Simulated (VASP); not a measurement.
# GaN in VASP: single point with PBE

Aim: the single point of GaN with PBE.

Program: VASP 6.6.1. These are calculated values, not measurements. Logs are shortened: lines on timing, memory, paths and dates and some standing lists are left out, and cuts for length are marked.

## Step 1: The cell of the first run

The cell holds a slab with vacuum, 8 atoms: a = 3.219 Å, b = 3.219 Å, c = 24.028 Å, α = 90.00°, β = 90.00°, γ = 120.00°.

## Step 2: Single point, PBE

Contents of INCAR:

```
SYSTEM = GaN
  ALGO = Normal
  DIPOL = 0.5 0.5 0.344
  EDIFF = 1E-6
  ENCUT = 520
  GGA = PE
  GGA_COMPAT = .False.
  IDIPOL = 3
  ISIF = 2
  ISMEAR = 0
  LASPH = .True.
  LCHARG = .False.
  LDIPOL = .True.
  LREAL = .False.
  LWAVE = .False.
  NBANDS = 46
  NELM = 120
  NELMDL = -8
  PREC = Accurate
  SIGMA = 0.05
```

Contents of KPOINTS:

```
k-points
0
Gamma
  9 9 1
  0 0 0
```

Contents of POSCAR:

```
GaN
1.0
    3.2186527295      0.0000000000      0.0000000000
   -1.6093263648      2.7874350297      0.0000000000
    0.0000000000      0.0000000000     24.0281843518
N Ga
4 4
Direct
    0.3333333333      0.6666666667      0.1664711716
    0.6666666667      0.3333333333      0.2755823724
    0.3333333333      0.6666666667      0.3877397629
    0.6666666667      0.3333333333      0.4977426840
    0.6666666667      0.3333333333      0.1933710436
    0.3333333333      0.6666666667      0.3024822443
    0.6666666667      0.3333333333      0.4109598618
    0.3333333333      0.6666666667      0.5213953817
```

Potentials or basis: VASP PAW PBE potentials, release 64 (N, Ga_d).

Run with:

```console
> cat potpaw_PBE.64/N/POTCAR potpaw_PBE.64/Ga_d/POTCAR > POTCAR
> mpirun -np 1 vasp_std > vasp.out
```

OUTCAR:

```text
SYSTEM = GaN
   EDIFF = 1E-6
   ENCUT = 520
   GGA = PE
   ISIF = 2
   ISMEAR = 0
   LASPH = .True.
   LREAL = .False.
   NELM = 120
   NELMDL = -8
   PREC = Accurate

 ion  position               nearest neighbor table
   1  0.333  0.667  0.166-   5 1.97   5 1.97   5 1.97
   2  0.667  0.333  0.276-   6 1.97   6 1.97   6 1.97   5 1.98
   3  0.333  0.667  0.388-   7 1.94   7 1.94   7 1.94   6 2.05
   4  0.667  0.333  0.498-   8 1.94   8 1.94   8 1.94   7 2.09
   5  0.667  0.333  0.193-   1 1.97   1 1.97   1 1.97   2 1.98
   6  0.333  0.667  0.302-   2 1.97   2 1.97   2 1.97   3 2.05
   7  0.667  0.333  0.411-   3 1.94   3 1.94   3 1.94   4 2.09
   8  0.333  0.667  0.521-   4 1.94   4 1.94   4 1.94

  LATTYP: Found a hexagonal cell.
 ALAT       =     3.2186527295
 C/A-ratio  =     7.4652925839

  Lattice vectors:

 A1 = (   3.2186527295,   0.0000000000,   0.0000000000)
 A2 = (  -1.6093263648,   2.7874350297,   0.0000000000)
 A3 = (   0.0000000000,   0.0000000000,  24.0281843518)

Analysis of symmetry for initial positions (statically):
=====================================================================
 Subroutine PRICEL returns:
 Original cell was already a primitive cell.

 Routine SETGRP: Setting up the symmetry group for a
 hexagonal supercell.

 Subroutine GETGRP returns: Found  6 space group operations
 (whereof  6 operations were pure point group operations)
 out of a pool of 24 trial point group operations.

The static configuration has the point symmetry C_3v.

Analysis of symmetry for dynamics (positions and initial velocities):
=====================================================================
 Subroutine PRICEL returns:
 Original cell was already a primitive cell.

 Routine SETGRP: Setting up the symmetry group for a
 hexagonal supercell.

 Subroutine GETGRP returns: Found  6 space group operations
 (whereof  6 operations were pure point group operations)
 out of a pool of 24 trial point group operations.

The dynamic configuration has the point symmetry C_3v.

 Subroutine INISYM returns: Found  6 space group operations
 (whereof  6 operations are pure point group operations),
 and found     1 'primitive' translations

----------------------------------------------------------------------------------------

                                     Primitive cell

  volume of cell :     215.5757

  direct lattice vectors                    reciprocal lattice vectors
     3.218652730  0.000000000  0.000000000     0.310689001  0.179376378  0.000000000
    -1.609326365  2.787435030  0.000000000     0.000000000  0.358752756  0.000000000
     0.000000000  0.000000000 24.028184352     0.000000000  0.000000000  0.041617793

  length of vectors
     3.218652730  3.218652730 24.028184352     0.358752756  0.358752756  0.041617793

  position of ions in fractional coordinates (direct lattice)
     0.333333333  0.666666667  0.166471172
     0.666666667  0.333333333  0.275582372
     0.333333333  0.666666667  0.387739763
     0.666666667  0.333333333  0.497742684
     0.666666667  0.333333333  0.193371044
     0.333333333  0.666666667  0.302482244
     0.666666667  0.333333333  0.410959862
     0.333333333  0.666666667  0.521395382

  ion indices of the primitive-cell ions
   primitive index   ion index
                 1           1
                 2           2
                 3           3
                 4           4
                 5           5
                 6           6
                 7           7
                 8           8

----------------------------------------------------------------------------------------

 KPOINTS: k-points

Automatic generation of k-mesh.
 Grid dimensions read from file:
 generate k-points for:    9    9    1

 Generating k-lattice:

  Cartesian coordinates                     Fractional coordinates (reciprocal lattice)
     0.034521000  0.019930709  0.000000000     0.111111111 -0.000000000  0.000000000
     0.000000000  0.039861417  0.000000000     0.000000000  0.111111111  0.000000000
     0.000000000  0.000000000  0.041617793     0.000000000  0.000000000  1.000000000

  Length of vectors
     0.039861417  0.039861417  0.041617793

  Shift w.r.t. Gamma in fractional coordinates (k-lattice)
     0.000000000  0.000000000  0.000000000

 Subroutine IBZKPT returns following result:
 ===========================================

 Found     12 irreducible k-points:

 Following reciprocal coordinates:
            Coordinates               Weight
  0.000000  0.000000  0.000000      1.000000
  0.111111 -0.000000  0.000000      6.000000
  0.222222  0.000000  0.000000      6.000000
  0.333333 -0.000000  0.000000      6.000000
  0.444444  0.000000  0.000000      6.000000
  0.111111  0.111111  0.000000      6.000000
  0.222222  0.111111  0.000000     12.000000
  0.333333  0.111111  0.000000     12.000000
  0.444444  0.111111  0.000000      6.000000
  0.222222  0.222222  0.000000      6.000000
  0.333333  0.222222  0.000000     12.000000
  0.333333  0.333333  0.000000      2.000000
   k-points           NKPTS =     12   k-points in BZ     NKDIM =     12   number of bands    NBANDS=     46
   number of dos      NEDOS =    301   number of ions     NIONS =      8
   total plane-waves  NPLWV = 103680
   dimension x,y,z NGX =    24 NGY =   24 NGZ =  180
   dimension x,y,z NGXF=    48 NGYF=   48 NGZF=  360
   ions per type =               4   4
   NGX,Y,Z   is equivalent  to a cutoff of  12.40, 12.40, 12.45 a.u.
   NGXF,Y,Z  is equivalent  to a cutoff of  24.79, 24.79, 24.91 a.u.
 SYSTEM =  GaN
   PREC   = accura    normal or accurate (medium, high low for compatibility)
   ISTART =      0    job   : 0-new  1-cont  2-samecut
   ICHARG =      2    charge: 1-file 2-atom 10-const
   ISPIN  =      1    spin polarized calculation?
   LNONCOLLINEAR =      F non collinear calculations
   LSORBIT =      F    spin-orbit coupling
   LASPH  =      T    aspherical Exc in radial PAW
   ENCUT  =  520.0 eV  38.22 Ry    6.18 a.u.   5.98  5.98 44.68*2*pi/ulx,y,z
   NELM   =    120;   NELMIN=  2; NELMDL= -8     # of ELM steps
   EDIFF  = 0.1E-05   stopping-criterion for ELM
   LREAL  =      F    real-space projection
   EDIFFG = 0.1E-04   stopping-criterion for IOM
   NSW    =      0    number of steps for IOM
   IBRION =     -1    ionic relax: 0-MD 1-quasi-New 2-CG
   NFREE  =      0    steps in history (QN), initial steepest desc. (CG)
   ISIF   =      2    stress and relaxation
   ISYM   =      2    0-nonsym 1-usesym 2-fastsym
   POTIM  = 0.5000    time-step for ionic-motion
   TEBEG  =    0.0;   TEEND  =   0.0 temperature during run
   PSTRESS=    0.0 pullay stress
   NELECT =      72.0000    total number of electrons
   NUPDOWN=      -1.0000    fix difference up-down
   EMIN   =  10.00;   EMAX   =-10.00  energy-range for DOS
   EFERMI =   0.00;   METHOD = LEGACY
   ISMEAR =     0;   SIGMA  =   0.05  broadening in eV -4-tet -1-fermi 0-gaus
   EFERMI_NEDOS =   21; number of points for ismear=-14 and -15
   IALGO  =     38    algorithm
   IMIX   =      4    mixing-type and parameters
     AMIX     =   0.40;   BMIX     =  1.00
     AMIX_MAG =   1.60;   BMIX_MAG =  1.00
  volume/ion in A,a.u.               =      26.95       181.85
  Fermi-wavevector in a.u.,A,eV,Ry     =   1.135845  2.146436 17.553471  1.290144
  Thomas-Fermi vector in A             =   2.272550
   LORBIT       =      0    0 simple, 1 ext, 2 COOP (PROOUT), +10 PAW based schemes
   GGA     = PE    functional components
   LHFCALC =     F    Hartree Fock is set to
   AEXX    =    0.0000 exact exchange contribution
   IVDW    =     0    specifies the selected vdW correction
   LEPSILON=     F    determine dielectric tensor
   LRPA    =     F    only Hartree local field effects (RPA)
 non-spin polarized calculation
 Gauss-broadening in eV      SIGMA  =   0.05
  energy-cutoff  :      520.00
  volume of cell :      215.58
 maximum number of plane-waves:      5874
 NGX is ok and might be reduce to    24

 dipolmoment           0.000000      0.000000      0.070118 electrons x Angstroem

 number of electron      71.9999960 magnetization

 dipolmoment           0.000000      0.000000     -0.189001 electrons x Angstroem

 Free energy of the ion-electron system (eV)
  ---------------------------------------------------
  ext. energy  EPLUGINS =         0.00000000
  ---------------------------------------------------
  free energy    TOTEN  =       -45.33916928 eV

  energy without entropy =      -45.32871981  energy(sigma->0) =      -45.33394454

 E-fermi :  -0.5385     XC(G=0):  -5.7732

 val. band max:       -0.5554014295   @ k =   0.2222   0.2222   0.0000
 cond. band min:      -0.5258815818   @ k =   0.3333   0.2222   0.0000
 fundamental gap:      0.0295198477
 Fermi energy:        -0.5385350296

 k-point     1 :       0.0000    0.0000    0.0000
  band No.  band energies     occupation
      1     -18.1347      2.00000
      2     -17.5293      2.00000
      3     -16.4580      2.00000
      4     -16.3909      2.00000
      5     -16.3909      2.00000
      6     -16.2098      2.00000
[... 38 lines left out ...]
     45       6.8490      0.00000
     46       6.9756      0.00000

 k-point     2 :       0.1111   -0.0000    0.0000
  band No.  band energies     occupation
      1     -18.0536      2.00000
      2     -17.4613      2.00000
      3     -16.3997      2.00000
      4     -16.3904      2.00000
      5     -16.3753      2.00000
      6     -16.2215      2.00000
[... 38 lines left out ...]
     45       6.5918      0.00000
     46       6.8961      0.00000

 k-point     3 :       0.2222    0.0000    0.0000
  band No.  band energies     occupation
      1     -17.8758      2.00000
      2     -17.3046      2.00000
      3     -16.3947      2.00000
      4     -16.3445      2.00000
      5     -16.2444      2.00000
      6     -16.2380      2.00000
[... 38 lines left out ...]
     45       6.0578      0.00000
     46       6.4906      0.00000

 k-point     4 :       0.3333   -0.0000    0.0000
  band No.  band energies     occupation
      1     -17.7330      2.00000
      2     -17.1634      2.00000
      3     -16.3756      2.00000
      4     -16.3261      2.00000
      5     -16.2519      2.00000
      6     -16.1355      2.00000
[... 332 lines left out ...]
     45       6.0533      0.00000
     46       6.8640      0.00000

 k-point    11 :       0.3333    0.2222    0.0000
  band No.  band energies     occupation
      1     -17.6418      2.00000
      2     -17.0637      2.00000
      3     -16.3536      2.00000
      4     -16.3267      2.00000
      5     -16.2496      2.00000
      6     -16.1316      2.00000
[... 38 lines left out ...]
     45       6.5252      0.00000
     46       6.9555      0.00000

 k-point    12 :       0.3333    0.3333    0.0000
  band No.  band energies     occupation
      1     -17.6272      2.00000
      2     -17.0474      2.00000
      3     -16.3581      2.00000
      4     -16.3101      2.00000
      5     -16.2521      2.00000
      6     -16.1427      2.00000
[... 38 lines left out ...]
     45       6.4428      0.00000
     46       7.0432      0.00000

------------------------ aborting loop because EDIFF is reached ----------------------------------------

 vacuum level on the upper side and lower side of the slab       (xc-potential included)        -1.946         1.800

  FORCE on cell =-STRESS in cart. coord.  units (eV):
  Direction    XX          YY          ZZ          XY          YZ          ZX
  --------------------------------------------------------------------------------------
  -------------------------------------------------------------------------------------
  Total       -0.2002751     -0.2002751      0.0045666      0.0000000      0.0000000     -0.0000000
  in kB       -1.4884620     -1.4884620      0.0339394      0.0000000      0.0000000     -0.0000000
  external PRESSURE =      -0.9809949 kB  Pullay stress =       0.0000000 kB

 VOLUME and BASIS-vectors are now :
 -----------------------------------------------------------------------------
  energy-cutoff  :      520.00
  volume of cell :      215.58
      direct lattice vectors                 reciprocal lattice vectors
     3.218652730  0.000000000  0.000000000     0.310689001  0.179376378  0.000000000
    -1.609326365  2.787435030  0.000000000     0.000000000  0.358752756  0.000000000
     0.000000000  0.000000000 24.028184352     0.000000000  0.000000000  0.041617793

 POSITION                                       TOTAL-FORCE (eV/Angst)
 -----------------------------------------------------------------------------------
     -0.00000      1.85829      4.00000         0.000000      0.000000      1.563452
      1.60933      0.92915      6.62174        -0.000000     -0.000000      1.626296
     -0.00000      1.85829      9.31668        -0.000000     -0.000000     -0.010701
      1.60933      0.92915     11.95985         0.000000     -0.000000      0.006468
      1.60933      0.92915      4.64636         0.000000     -0.000000     -2.353370
     -0.00000      1.85829      7.26810         0.000000     -0.000000     -0.836202
      1.60933      0.92915      9.87462        -0.000000     -0.000000     -0.001818
     -0.00000      1.85829     12.52818        -0.000000     -0.000000      0.005875
 -----------------------------------------------------------------------------------
    total drift:                               -0.000002     -0.000003      0.000866

  FREE ENERGIE OF THE ION-ELECTRON SYSTEM (eV)
  ---------------------------------------------------
  free  energy   TOTEN  =       -45.3391692762 eV

  energy  without entropy=      -45.3287198098  energy(sigma->0) =      -45.33394454

 vacuum level on the upper side and lower side of the slab         3.145         6.994
```

It took 5.4 min on 1 thread of Intel Xeon 8481C, shared host; peak memory 0.35 GiB.

What came out:

| Quantity | Value |
| --- | --- |
| Free energy | -45.3392 eV |
| Largest force | 2.353 eV/Å |
| Band gap on the k mesh | zero (bands 36 and 37 overlap by 0.56 eV) |

Forces on the atoms (eV/Å):
```
N    0.000  0.000  1.563
N    0.000  0.000  1.626
N    0.000  0.000 -0.011
N    0.000  0.000  0.006
Ga   0.000  0.000 -2.353
Ga   0.000  0.000 -0.836
Ga   0.000  0.000 -0.002
Ga   0.000  0.000  0.006
```

The gap in the log of VASP goes by the Fermi energy; the results here count the filled bands.